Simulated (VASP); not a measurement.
# MgFeCl2 (R-3m) in VASP: a series of runs, part 2 of 2

VASP 6.6.1. Earlier steps stand in the parts before.

### 3 Single point, PBE, collinear spin, ferromagnetic start

This run uses another cell than the first one, of 17.55 Å³/atom.

Input file INCAR:

```
SYSTEM = MgFeCl2
ALGO = Normal
EDIFF = 1E-6
ENCUT = 600
GGA = PE
GGA_COMPAT = .False.
ISIF = 2
ISMEAR = 0
ISPIN = 2
LASPH = .True.
LCHARG = .False.
LMAXMIX = 4
LORBIT = 11
LREAL = .False.
LWAVE = .False.
MAGMOM = 0 4 0 0
NBANDS = 24
NELM = 200
PREC = Accurate
SIGMA = 0.1
```

Input file KPOINTS:

```
k-points
0
Gamma
  6 6 6
  0 0 0
```

Input file POSCAR:

```
MgFeCl2
1.0
    2.0287885764      1.1713216323      4.9235954171
   -2.0287885764      1.1713216323      4.9235954171
    0.0000000000     -2.3426432598      4.9235954182
Mg Fe Cl
1 1 2
Direct
    0.0000000000      0.0000000000      0.0000000000
    0.5000000000      0.5000000000      0.5000000000
    0.7594541406      0.7594541406      0.7594541406
    0.2405458594      0.2405458594      0.2405458594
```

Potentials or basis: VASP PAW PBE potentials, release 64 (Mg, Fe, Cl).

Launch:

```
$ cat potpaw_PBE.64/Mg/POTCAR potpaw_PBE.64/Fe/POTCAR potpaw_PBE.64/Cl/POTCAR > POTCAR
$ mpirun -np 1 vasp_std > vasp.out
```

OUTCAR:

```text
SYSTEM = MgFeCl2
   EDIFF = 1E-6
   ENCUT = 600
   GGA = PE
   ISIF = 2
   ISMEAR = 0
   ISPIN = 2
   LASPH = .True.
   LORBIT = 11
   LREAL = .False.
   NELM = 200
   PREC = Accurate

 ion  position               nearest neighbor table
   1  0.000  0.000  0.000-   3 2.71   4 2.71   3 2.71   3 2.71   4 2.71   4 2.71
   2  0.500  0.500  0.500-   4 2.58   3 2.58   4 2.58   4 2.58   3 2.58   3 2.58
   3  0.759  0.759  0.759-   2 2.58   2 2.58   2 2.58   1 2.71   1 2.71   1 2.71
   4  0.241  0.241  0.241-   2 2.58   2 2.58   2 2.58   1 2.71   1 2.71   1 2.71

  LATTYP: Found a trigonal (rhomboedric) cell.
 ALAT       =     5.4525011954
 COS(alpha) =     0.7231069607

  Lattice vectors:

 A1 = (   2.0287885764,   1.1713216323,   4.9235954171)
 A2 = (  -2.0287885764,   1.1713216323,   4.9235954171)
 A3 = (   0.0000000000,  -2.3426432598,   4.9235954182)

Analysis of symmetry for initial positions (statically):
=====================================================================
 Subroutine PRICEL returns:
 Original cell was already a primitive cell.

 Routine SETGRP: Setting up the symmetry group for a
 trigonal (rhombohedral) supercell.

 Subroutine GETGRP returns: Found 12 space group operations
 (whereof 12 operations were pure point group operations)
 out of a pool of 12 trial point group operations.

The static configuration has the point symmetry D_3d.

Analysis of symmetry for dynamics (positions and initial velocities):
=====================================================================
 Subroutine PRICEL returns:
 Original cell was already a primitive cell.

 Routine SETGRP: Setting up the symmetry group for a
 trigonal (rhombohedral) supercell.

 Subroutine GETGRP returns: Found 12 space group operations
 (whereof 12 operations were pure point group operations)
 out of a pool of 12 trial point group operations.

The dynamic configuration has the point symmetry D_3d.

Analysis of structural, dynamic, and magnetic symmetry:
=====================================================================
 Subroutine PRICEL returns:
[... 165 lines left out ...]
 cond. band min:       6.4591438120   @ k =   0.3333   0.3333   0.3333
 fundamental gap:      0.0355110819
 Fermi energy:         6.4480995272

 spin component 1

 k-point     1 :       0.0000    0.0000    0.0000
  band No.  band energies     occupation
      1     -12.4125      1.00000
      2     -11.1293      1.00000
      3      -1.6871      1.00000
      4      -0.6024      1.00000
      5      -0.6024      1.00000
      6       0.8138      1.00000
[... 637 lines left out ...]
     23      15.4050      0.00000
     24      16.1154      0.00000

 [... further k-points ...]

 spin component 2

 k-point     1 :       0.0000    0.0000    0.0000
  band No.  band energies     occupation
      1     -12.4211      1.00000
      2     -11.1344      1.00000
      3      -1.6714      1.00000
      4      -0.4147      1.00000
      5      -0.4147      1.00000
      6       0.8253      1.00000
[... 637 lines left out ...]
     23      15.5332      0.00000
     24      16.0769      0.00000

 [... further k-points ...]

------------------------ aborting loop because EDIFF is reached ----------------------------------------

  FORCE on cell =-STRESS in cart. coord.  units (eV):
  Direction    XX          YY          ZZ          XY          YZ          ZX
  --------------------------------------------------------------------------------------
  -------------------------------------------------------------------------------------
  Total       -0.0075425     -0.0075425     -0.0452750      0.0000000     -0.0000000      0.0000000
  in kB       -0.1721390     -0.1721390     -1.0332897      0.0000000     -0.0000000      0.0000000
  external PRESSURE =      -0.4591893 kB  Pullay stress =       0.0000000 kB

 VOLUME and BASIS-vectors are now :
 -----------------------------------------------------------------------------
  energy-cutoff  :      600.00
  volume of cell :       70.20
      direct lattice vectors                 reciprocal lattice vectors
     2.028788576  1.171321632  4.923595417     0.246452492  0.142289413  0.067701203
    -2.028788576  1.171321632  4.923595417    -0.246452492  0.142289413  0.067701203
     0.000000000 -2.342643260  4.923595418     0.000000000 -0.284578825  0.067701203

 POSITION                                       TOTAL-FORCE (eV/Angst)
 -----------------------------------------------------------------------------------
      0.00000      0.00000      0.00000         0.000000      0.000000      0.000000
      0.00000      0.00000      7.38539        -0.000000      0.000000      0.000000
      0.00000      0.00000     11.21773         0.000000     -0.000000     -0.025923
      0.00000      0.00000      3.55305         0.000000      0.000000      0.025923
 -----------------------------------------------------------------------------------
    total drift:                                0.000000      0.000000      0.000000

  FREE ENERGIE OF THE ION-ELECTRON SYSTEM (eV)
  ---------------------------------------------------
  free  energy   TOTEN  =       -14.2413586283 eV

  energy  without entropy=      -14.2247986752  energy(sigma->0) =      -14.23307865

 total charge

# of ion       s       p       d       tot
------------------------------------------
    1        0.171   0.082   0.024   0.278
    2        0.237   0.188   6.471   6.896
    3        1.611   3.483   0.000   5.094
    4        1.611   3.483   0.000   5.094
--------------------------------------------------
tot          3.630   7.236   6.496  17.361

 magnetization (x)

# of ion       s       p       d       tot
------------------------------------------
    1       -0.043  -0.005  -0.002  -0.049
    2       -0.012   0.000   2.395   2.383
    3        0.001   0.002   0.000   0.003
    4        0.001   0.002   0.000   0.003
--------------------------------------------------
tot         -0.052  -0.001   2.393   2.340
```

stdout:

```text
POSCAR found type information on POSCAR MgFeCl
 POSCAR found :  3 types and       4 ions
 scaLAPACK will be used
 LDA part: xc-table for (Slater+PW92), standard interpolation
 POSCAR, INCAR and KPOINTS ok, starting setup
 FFT: planning ... GRIDC
 FFT: planning ... GRID_SOFT
 FFT: planning ... GRID
 WAVECAR not read
 entering main loop
```

It took 3.4 min on 1 thread of AMD EPYC 9R45 (Zen 5), shared host; peak memory 0.44 GiB.

Results:

```
Free energy                                           : -14.2414 eV
Pressure                                              : 0.0 GPa
Largest force                                         : 0.026 eV/Å
Net moment                                            : 2.15 μB per cell
Site moments                                          : Mg -0.05; Fe +2.38; Cl +0.00 μB
Valence electrons inside the program's atomic spheres : Mg 0.28; Fe 6.90; Cl 5.09
```

Forces on the atoms (eV/Å):
```
Mg   0.000  0.000  0.000
Fe   0.000  0.000  0.000
Cl   0.000  0.000 -0.026
Cl   0.000  0.000  0.026
```

Stress tensor (GPa, compression positive):
```
-0.02  0.00  0.00
 0.00 -0.02  0.00
 0.00  0.00 -0.10
```

Caveat: a cell with one magnetic atom can't hold antiferromagnetic order, which such compounds often take; semilocal functionals often make such compounds metallic where correlation or magnetic order opens a gap, which also shifts bond lengths. With open d or f shells a metallic result of PBE can be an artefact of self-interaction; +U or a hybrid may open a gap.

### 4 Relaxation of cell and atoms, PBE, collinear spin, ferromagnetic start

Input file INCAR:

```
SYSTEM = MgFeCl2
PREC = Accurate
ENCUT = 600
EDIFF = 1E-7
ISMEAR = 0
SIGMA = 0.1
LREAL = .FALSE.
LASPH = .TRUE.
NELM = 200
ALGO = Normal
ISIF = 3
LWAVE = .FALSE.
LCHARG = .FALSE.
ISPIN = 2
MAGMOM = 0 4 0 0
LORBIT = 11
LMAXMIX = 4
GGA = PE
IBRION = 2
NSW = 90
EDIFFG = -0.04
GGA_COMPAT = .FALSE.
NELMIN = 4
```

Input file KPOINTS:

```
regular mesh
0
G
  6 6 6
  0 0 0
```

Input file POSCAR:

```
MgFeCl2
1.0
    1.7461587700      1.0081452400      5.0807906800
   -1.7461587700      1.0081452400      5.0807906800
    0.0000000000     -2.0162904700      5.0807906800
Mg Fe Cl
1 1 2
Direct
    0.0000000000      0.0000000000      0.0000000000
    0.5000000000      0.5000000000      0.5000000000
    0.7388339100      0.7388339100      0.7388339100
    0.2611660900      0.2611660900      0.2611660900
```

Launch:

```
$ cat potpaw_PBE.64/Mg/POTCAR potpaw_PBE.64/Fe/POTCAR potpaw_PBE.64/Cl/POTCAR > POTCAR
$ mpirun -np 1 vasp_std > vasp.out
```

Run time: 29 min. Hardware: 1 thread of AMD EPYC 9R45 (Zen 5), shared host; peak memory 0.43 GiB.

The run converged. Its results:

| Property | Result |
| --- | --- |
| Free energy | -14.2346 eV |
| Relaxed volume | 17.49 Å³/atom |
| Relaxed cell | a = 5.459 Å, b = 5.459 Å, c = 5.459 Å, α = 43.51°, β = 43.51°, γ = 43.51° |
| Space group after relaxing (to 0.1 Å) | R-3m (No. 166) |
| Energy gained by relaxing | 466.5 meV/atom |
| Ionic steps | 14 |
| Pressure after relaxing | 0.0 GPa |
| Largest force after relaxing | 0.016 eV/Å |
| Net moment | 2.15 μB per cell |
| Site moments | Mg -0.05; Fe +2.38; Cl +0.00 μB |
| Valence electrons inside the program's atomic spheres | Mg 0.28; Fe 6.90; Cl 5.09 |

Forces on the atoms (eV/Å):
```
Mg   0.000  0.000  0.000
Fe   0.000  0.000  0.000
Cl   0.000  0.000  0.016
Cl   0.000  0.000 -0.016
```

Stress tensor (GPa, compression positive):
```
 0.10  0.00  0.00
 0.00  0.10  0.00
 0.00  0.00 -0.15
```

The path:
```csv
step,energy change (eV),largest force (eV/Å),pressure (GPa),volume (Å³)
1,0.0000,2.6861,27.89,53.66
2,-1.6258,0.4728,0.02,73.91
3,-1.6315,0.4425,-1.13,76.63
4,-1.6320,0.4488,-0.83,75.85
5,-1.6659,0.4755,-0.61,74.99
6,-1.7647,0.3883,0.17,72.41
7,-1.8255,0.2954,2.19,67.22
8,-1.8368,0.0546,1.08,69.20
9,-1.8392,0.0251,1.31,68.67
10,-1.8585,0.1866,-0.05,70.50
11,-1.8590,0.1630,0.14,70.24
12,-1.8639,0.0692,-0.11,70.48
13,-1.8651,0.0015,-0.28,70.68
14,-1.8660,0.0162,0.02,69.98
```

Final structure:
```yaml
crystal:
  lattice:
    - [2.02343, 1.16823, 4.93405]
    - [-2.02343, 1.16823, 4.93405]
    - [0.00000, -2.33646, 4.93405]
  atoms:
    - { symbol: Mg, position: [0.00000, 0.00000, 0.00000] }
    - { symbol: Fe, position: [0.50000, 0.50000, 0.50000] }
    - { symbol: Cl, position: [0.75892, 0.75892, 0.75892] }
    - { symbol: Cl, position: [0.24108, 0.24108, 0.24108] }
```

Levels at points of the mesh, in eV from the Fermi level:
Spin up:
```csv
k point,band 10,band 11,band 12,band 13,band 14,band 15,band 16,band 17
"(0.00, 0.00, 0.00)",-1.93,-1.88,-1.27,-1.27,-0.98,0.35,2.59,2.59
"(0.50, 0.00, 0.00)",-1.78,-1.75,-1.36,-1.27,1.06,1.93,3.58,4.67
"(0.50, 0.50, 0.00)",-1.81,-1.66,-1.52,-1.24,0.09,1.32,3.72,4.23
"(0.50, 0.50, 0.50)",-1.99,-1.82,-1.15,-1.15,0.55,0.98,4.14,4.14
```
Spin down:
```tsv
k point	band 8	band 9	band 10	band 11	band 12	band 13	band 14	band 15
(0.00, 0.00, 0.00)	-4.81	-1.82	-0.49	-0.49	0.10	0.63	1.46	1.46
(0.50, 0.00, 0.00)	-6.48	-0.57	-0.05	0.03	0.82	1.30	1.34	2.47
(0.50, 0.50, 0.00)	-5.18	-1.35	-0.36	-0.02	0.86	1.13	1.39	1.44
(0.50, 0.50, 0.50)	-6.00	-0.66	-0.39	-0.39	0.31	1.29	1.29	1.55
```

Caveat: the volume moved by over 15 % at a fixed basis, so the end points are rough; a cell with one magnetic atom can't hold antiferromagnetic order, which such compounds often take; semilocal functionals often make such compounds metallic where correlation or magnetic order opens a gap, which also shifts bond lengths. With open d or f shells a metallic result of PBE can be an artefact of self-interaction; +U or a hybrid may open a gap.

### 5 Summary

| task | cell | gap on the mesh (eV) | pressure (GPa) | moment (μB) | largest force (eV/Å) |
| --- | --- | --- | --- | --- | --- |
| single point | a = 5.466 Å, angles 37.3°, 4 atoms, atomic positions A | none | 27.9 | 2.14 | 2.69 |
| single point | a = 5.453 Å, angles 43.7°, 4 atoms, atomic positions B | none | 0.0 | 2.15 | 0.03 |
| relaxation of cell and atoms | relaxed from a = 5.466 Å, angles 37.3°, 4 atoms, atomic positions A | none | 0.0 | 2.15 | 0.02 |

Alike in all rows: level PBE; potentials or basis VASP PAW PBE potentials, release 64 (Mg, Fe, Cl); spin collinear, ferromagnetic start; k mesh 6 × 6 × 6; cutoff (eV) 600; smearing gaussian 0.1 eV.

Caveats: a cell with one magnetic atom can't hold antiferromagnetic order, which such compounds often take; semilocal functionals often make such compounds metallic where correlation or magnetic order opens a gap, which also shifts bond lengths; the stress differs along the axes, from 24 to 30 GPa (at least some runs); forces of over 1 eV/Å act on the atoms, so gaps and moduli don't describe the material at rest (at least some runs); the volume moved by over 15 % at a fixed basis, so the end points are rough (at least some runs).

Absolute energies hang on the potentials; compare differences alone.

The gap in the log of VASP goes by the Fermi energy; the results here count the filled bands.